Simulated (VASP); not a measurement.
# Mo (P6/mmm) in VASP: notebook, part 2 of 3

VASP 6.6.1. Earlier steps stand in the parts before.

### Step 3. Single point, PBEsol (strain +0.050 along x and y, -0.050 along z)

INCAR reads:

```
  PREC = Accurate
  ENCUT = 520
  EDIFF = 1E-7
  ISMEAR = 0
  SIGMA = 0.15
  LREAL = False
  LASPH = True
  NELM = 80
  ALGO = Normal
  ISIF = 2
  LWAVE = False
  LCHARG = False
  GGA = PS
  NBANDS = 13
```

KPOINTS reads:

```
regular mesh
0
Gamma
  18 18 18
```

POSCAR reads:

```
Mo
1.0
    2.8722859171      0.0000000000      0.0000000000
   -1.4361429585      2.4874725711      0.0000000000
    0.0000000000      0.0000000000      2.4274216650
Mo
1
Direct
    0.0000000000      0.0000000000      0.5000000000
```

Potentials or basis: VASP PAW PBE potentials, release 64 (Mo_sv).

The run is started by

```bash
> cat potpaw_PBE.64/Mo_sv/POTCAR > POTCAR
> mpirun -np 1 vasp_std > vasp.out
```

OUTCAR:

```text
PREC = Accurate
   ENCUT = 520
   EDIFF = 1E-7
   ISMEAR = 0
   LREAL = False
   LASPH = True
   NELM = 80
   ISIF = 2
   GGA = PS

 ion  position               nearest neighbor table
   1  0.000  0.000  0.500-

  LATTYP: Found a hexagonal cell.
 ALAT       =     2.8722859171
 C/A-ratio  =     0.8451183953

  Lattice vectors:

 A1 = (   2.8722859171,   0.0000000000,   0.0000000000)
 A2 = (  -1.4361429585,   2.4874725711,   0.0000000000)
 A3 = (   0.0000000000,   0.0000000000,   2.4274216650)

Analysis of symmetry for initial positions (statically):
=====================================================================
 Subroutine PRICEL returns:
 Original cell was already a primitive cell.

 Routine SETGRP: Setting up the symmetry group for a
 hexagonal supercell.

 Subroutine GETGRP returns: Found 24 space group operations
 (whereof 24 operations were pure point group operations)
 out of a pool of 24 trial point group operations.

The static configuration has the point symmetry D_6h.

Analysis of symmetry for dynamics (positions and initial velocities):
=====================================================================
 Subroutine PRICEL returns:
 Original cell was already a primitive cell.

 Routine SETGRP: Setting up the symmetry group for a
 hexagonal supercell.

 Subroutine GETGRP returns: Found 24 space group operations
 (whereof 24 operations were pure point group operations)
 out of a pool of 24 trial point group operations.

The dynamic configuration has the point symmetry D_6h.

 Subroutine INISYM returns: Found 24 space group operations
 (whereof 24 operations are pure point group operations),
 and found     1 'primitive' translations

----------------------------------------------------------------------------------------

                                     Primitive cell

  volume of cell :      17.3433

  direct lattice vectors                    reciprocal lattice vectors
     2.872285917  0.000000000  0.000000000     0.348154755  0.201007242  0.000000000
    -1.436142959  2.487472571  0.000000000     0.000000000  0.402014483  0.000000000
     0.000000000  0.000000000  2.427421665     0.000000000  0.000000000  0.411959741

  length of vectors
     2.872285917  2.872285917  2.427421665     0.402014483  0.402014483  0.411959741

  position of ions in fractional coordinates (direct lattice)
     0.000000000  0.000000000  0.500000000

  ion indices of the primitive-cell ions
   primitive index   ion index
                 1           1

----------------------------------------------------------------------------------------

 KPOINTS: regular mesh

Automatic generation of k-mesh.
 Grid dimensions read from file:
 generate k-points for:   18   18   18

 Generating k-lattice:

  Cartesian coordinates                     Fractional coordinates (reciprocal lattice)
     0.019341931  0.011167069  0.000000000     0.055555556 -0.000000000  0.000000000
     0.000000000  0.022334138  0.000000000     0.000000000  0.055555556  0.000000000
     0.000000000  0.000000000  0.022886652     0.000000000  0.000000000  0.055555556

  Length of vectors
     0.022334138  0.022334138  0.022886652

  Shift w.r.t. Gamma in fractional coordinates (k-lattice)
     0.000000000  0.000000000  0.000000000

 Subroutine IBZKPT returns following result:
 ===========================================

 Found    370 irreducible k-points:

 Following reciprocal coordinates:
            Coordinates               Weight
  0.000000  0.000000  0.000000      1.000000
  0.055556  0.000000  0.000000      6.000000
  0.111111  0.000000  0.000000      6.000000
  0.166667  0.000000  0.000000      6.000000
  0.222222 -0.000000  0.000000      6.000000
  0.277778 -0.000000  0.000000      6.000000
[... 16 lines left out ...]
  0.333333  0.111111  0.000000     12.000000
  0.388889  0.111111  0.000000     12.000000
 [... further k-points ...]
   k-points           NKPTS =    370   k-points in BZ     NKDIM =    370   number of bands    NBANDS=     13
   number of dos      NEDOS =    301   number of ions     NIONS =      1
   total plane-waves  NPLWV =  10368
   dimension x,y,z NGX =    24 NGY =   24 NGZ =   18
   dimension x,y,z NGXF=    48 NGYF=   48 NGZF=   36
   ions per type =               1
   NGX,Y,Z   is equivalent  to a cutoff of  13.89, 13.89, 12.33 a.u.
   NGXF,Y,Z  is equivalent  to a cutoff of  27.78, 27.78, 24.66 a.u.
 SYSTEM =  unknown system
   PREC   = accura    normal or accurate (medium, high low for compatibility)
   ISTART =      0    job   : 0-new  1-cont  2-samecut
   ICHARG =      2    charge: 1-file 2-atom 10-const
   ISPIN  =      1    spin polarized calculation?
   LNONCOLLINEAR =      F non collinear calculations
   LSORBIT =      F    spin-orbit coupling
   LASPH  =      T    aspherical Exc in radial PAW
   ENCUT  =  520.0 eV  38.22 Ry    6.18 a.u.   5.34  5.34  4.51*2*pi/ulx,y,z
   NELM   =     80;   NELMIN=  2; NELMDL= -5     # of ELM steps
   EDIFF  = 0.1E-06   stopping-criterion for ELM
   LREAL  =      F    real-space projection
   EDIFFG = 0.1E-05   stopping-criterion for IOM
   NSW    =      0    number of steps for IOM
   IBRION =     -1    ionic relax: 0-MD 1-quasi-New 2-CG
   NFREE  =      0    steps in history (QN), initial steepest desc. (CG)
   ISIF   =      2    stress and relaxation
   ISYM   =      2    0-nonsym 1-usesym 2-fastsym
   POTIM  = 0.5000    time-step for ionic-motion
   TEBEG  =    0.0;   TEEND  =   0.0 temperature during run
   PSTRESS=    0.0 pullay stress
   NELECT =      14.0000    total number of electrons
   NUPDOWN=      -1.0000    fix difference up-down
   EMIN   =  10.00;   EMAX   =-10.00  energy-range for DOS
   EFERMI =   0.00;   METHOD = LEGACY
   ISMEAR =     0;   SIGMA  =   0.15  broadening in eV -4-tet -1-fermi 0-gaus
   EFERMI_NEDOS =   21; number of points for ismear=-14 and -15
   IALGO  =     38    algorithm
   IMIX   =      4    mixing-type and parameters
     AMIX     =   0.40;   BMIX     =  1.00
     AMIX_MAG =   1.60;   BMIX_MAG =  1.00
  volume/ion in A,a.u.               =      17.34       117.04
  Fermi-wavevector in a.u.,A,eV,Ry     =   1.524312  2.880531 31.613492  2.323526
  Thomas-Fermi vector in A             =   2.632636
   LORBIT       =      0    0 simple, 1 ext, 2 COOP (PROOUT), +10 PAW based schemes
   GGA     = PS    functional components
   LHFCALC =     F    Hartree Fock is set to
   AEXX    =    0.0000 exact exchange contribution
   IVDW    =     0    specifies the selected vdW correction
   LEPSILON=     F    determine dielectric tensor
   LRPA    =     F    only Hartree local field effects (RPA)
 non-spin polarized calculation
 Gauss-broadening in eV      SIGMA  =   0.15
  energy-cutoff  :      520.00
  volume of cell :       17.34
 maximum number of plane-waves:       490
 NGX is ok and might be reduce to    24

 number of electron      14.0000001 magnetization

 Free energy of the ion-electron system (eV)
  ---------------------------------------------------
  ext. energy  EPLUGINS =         0.00000000
  ---------------------------------------------------
  free energy    TOTEN  =       -10.79386186 eV

  energy without entropy =      -10.78119669  energy(sigma->0) =      -10.78752927

 E-fermi :  10.5450     XC(G=0): -12.8483

 val. band max:       10.5370989785   @ k =   0.1667   0.0000   0.3889
 cond. band min:      10.5463590495   @ k =   0.2778   0.2222   0.2778
 fundamental gap:      0.0092600710
 Fermi energy:        10.5449761061

 k-point     1 :       0.0000    0.0000    0.0000
  band No.  band energies     occupation
      1     -50.2600      2.00000
      2     -23.8094      2.00000
      3     -23.8094      2.00000
      4     -23.0420      2.00000
      5       4.0956      2.00000
      6       6.3993      2.00000
      7       9.6975      2.00000
      8       9.6975      2.00000
      9      15.0681      0.00000
     10      15.0681      0.00000
     11      22.9182      0.00000
     12      28.8069      0.00000
     13      29.5313      0.00000
[... 353 lines left out ...]
 k-point    24 :       0.3889    0.1111    0.0000
  band No.  band energies     occupation
      1     -50.1307      2.00000
      2     -24.6601      2.00000
      3     -24.0836      2.00000
      4     -22.9577      2.00000
      5       6.5335      2.00000
      6       7.1278      2.00000
      7      10.2781      1.98814
      8      13.1068      0.00000
      9      14.4575      0.00000
     10      14.7081      0.00000
     11      19.3048      0.00000
     12      22.1264      0.00000
     13      28.9324      0.00000

 [... further k-points ...]
[... 5 lines left out ...]
  --------------------------------------------------------------------------------------
  -------------------------------------------------------------------------------------
  Total       -1.6701029     -1.6701029      0.0607607     -0.0000000      0.0000000      0.0000000
  in kB     -154.2846156   -154.2846156      5.6130892     -0.0000000      0.0000000      0.0000000
  external PRESSURE =    -100.9853807 kB  Pullay stress =       0.0000000 kB

 VOLUME and BASIS-vectors are now :
 -----------------------------------------------------------------------------
  energy-cutoff  :      520.00
  volume of cell :       17.34
      direct lattice vectors                 reciprocal lattice vectors
     2.872285917  0.000000000  0.000000000     0.348154755  0.201007242  0.000000000
    -1.436142959  2.487472571  0.000000000     0.000000000  0.402014483  0.000000000
     0.000000000  0.000000000  2.427421665     0.000000000  0.000000000  0.411959741

 POSITION                                       TOTAL-FORCE (eV/Angst)
 -----------------------------------------------------------------------------------
      0.00000      0.00000      1.21371        -0.000000      0.000000      0.000000
 -----------------------------------------------------------------------------------
    total drift:                               -0.000000     -0.000000      0.000000

  FREE ENERGIE OF THE ION-ELECTRON SYSTEM (eV)
  ---------------------------------------------------
  free  energy   TOTEN  =       -10.7938618571 eV

  energy  without entropy=      -10.7811966854  energy(sigma->0) =      -10.78752927
```

OSZICAR:

```text
N       E                     dE             d eps       ncg     rms          rms(c)
DAV:   1     0.110230709779E+03    0.11023E+03   -0.90781E+03  9668   0.110E+03
DAV:   2    -0.993116395099E+01   -0.12016E+03   -0.11645E+03 10825   0.329E+02
DAV:   3    -0.113494373821E+02   -0.14183E+01   -0.14127E+01 11205   0.365E+01
DAV:   4    -0.113537984720E+02   -0.43611E-02   -0.43609E-02 11040   0.227E+00
DAV:   5    -0.113538334244E+02   -0.34952E-04   -0.34953E-04 11430   0.174E-01    0.133E+01
DAV:   6    -0.108594011119E+02    0.49443E+00   -0.65172E-01  9870   0.928E+00    0.396E+00
DAV:   7    -0.107975106838E+02    0.61890E-01   -0.11142E-01 10900   0.361E+00    0.735E-01
DAV:   8    -0.107938766008E+02    0.36341E-02   -0.43911E-03 10270   0.797E-01    0.116E-01
DAV:   9    -0.107938579986E+02    0.18602E-04   -0.85139E-05 11685   0.106E-01    0.541E-02
DAV:  10    -0.107938615096E+02   -0.35109E-05   -0.15032E-05 10685   0.351E-02    0.144E-02
DAV:  11    -0.107938618864E+02   -0.37685E-06   -0.91969E-07 11005   0.108E-02    0.209E-03
DAV:  12    -0.107938618571E+02    0.29280E-07   -0.23587E-08  6395   0.186E-03
   1 F= -.10793862E+02 E0= -.10787529E+02  d E =-.126652E-01
```

It took 24 s on 1 thread of Intel Xeon Platinum 8559C (Emerald Rapids), shared host; peak memory 0.19 GiB.

What came out:

```yaml
Free_energy: -10.7939 eV
Pressure: -10.1 GPa
Band_gap_on_the_k_mesh: zero (bands 7 and 8 overlap by 1.53 eV)
```

Levels at points of the mesh, in eV from the Fermi level:
| k point | band 3 | band 4 | band 5 | band 6 | band 7 | band 8 | band 9 | band 10 | band 11 | band 12 |
| --- | --- | --- | --- | --- | --- | --- | --- | --- | --- | --- |
| (0.00, 0.00, 0.00) | -34.35 | -33.59 | -6.45 | -4.15 | -0.85 | -0.85 | 4.52 | 4.52 | 12.37 | 18.26 |
| (0.50, 0.00, 0.00) | -34.57 | -33.50 | -4.42 | -3.42 | 0.66 | 2.44 | 3.61 | 4.07 | 8.69 | 12.18 |
| (0.00, 0.00, 0.50) | -34.08 | -34.08 | -2.75 | -0.12 | -0.12 | 0.37 | 0.37 | 0.97 | 11.93 | 16.46 |
| (0.50, 0.00, 0.50) | -34.89 | -34.28 | -5.02 | -2.31 | -1.13 | 4.21 | 6.39 | 6.90 | 7.11 | 16.40 |

Caveat: the cell differs from its parent crystal (strain +0.050 along x and y, -0.050 along z); the stress differs along the axes, from -15 to 1 GPa; the PAW data sets were made with another functional, which shifts forces and pressure a little.

### Step 4. Single point, PBEsol (strain +0.025 along x and y, +0.000 along z)

INCAR reads:

```
SYSTEM = Mo
PREC     = Accurate       ! precision mode
ENCUT    = 520            ! plane-wave cutoff, eV
EDIFF    = 1E-6           ! SCF threshold, eV
ISMEAR   = 0              ! smearing method
SIGMA    = 0.15           ! smearing width, eV
LREAL    = .False.        ! projectors in reciprocal space
LASPH    = .True.         ! aspherical terms in the spheres
NELM     = 60             ! most SCF steps
ALGO     = Normal         ! electronic algorithm
ISIF     = 2              ! what is computed and relaxed
LWAVE    = .False.        ! write WAVECAR
LCHARG   = .True.         ! write CHGCAR
GGA      = PS             ! functional
LELF     = .True.         ! ELF
LVHAR    = .True.       
NBANDS   = 13             ! bands
```

KPOINTS reads:

```
Automatic mesh
0
Gamma
  18 18 18
  0 0 0
```

POSCAR reads:

```
Mo
1.0
    2.8038981571      0.0000000000      0.0000000000
   -1.4019490786      2.4282470337      0.0000000000
    0.0000000000      0.0000000000      2.5551807000
Mo
1
Direct
    0.0000000000      0.0000000000      0.5000000000
```

The run is started by

```bash
> cat potpaw_PBE.64/Mo_sv/POTCAR > POTCAR
> mpirun -np 1 vasp_std > vasp.out
```

It took 25 s on 1 thread of Intel Xeon Platinum 8559C (Emerald Rapids), shared host; peak memory 0.19 GiB.

It converged, with:

* Free energy: -10.8321 eV
* Pressure: -12.8 GPa
* Band gap on the k mesh: zero (bands 7 and 8 overlap by 1.67 eV)

Stress tensor (GPa, compression positive):
```
-12.77   0.00   0.00
  0.00 -12.77   0.00
  0.00   0.00 -12.86
```

Levels at points of the mesh, in eV from the Fermi level:
```tsv
k point	band 4	band 5	band 6	band 7	band 8	band 9	band 10	band 11
(0.00, 0.00, 0.00)	-34.13	-6.59	-4.05	-0.80	-0.80	3.99	3.99	12.84
(0.50, 0.00, 0.00)	-34.02	-4.56	-3.09	0.87	1.31	3.41	4.02	9.34
(0.00, 0.00, 0.50)	-34.17	-3.41	0.06	0.06	0.23	0.57	0.57	10.02
(0.50, 0.00, 0.50)	-34.41	-4.96	-2.96	-0.56	4.40	5.84	6.38	6.88
```

Caveat: the cell differs from its parent crystal (strain +0.025 along x and y, +0.000 along z); the cell stands under tension; the PAW data sets were made with another functional, which shifts forces and pressure a little.

(Continued in part 3 of 3.)
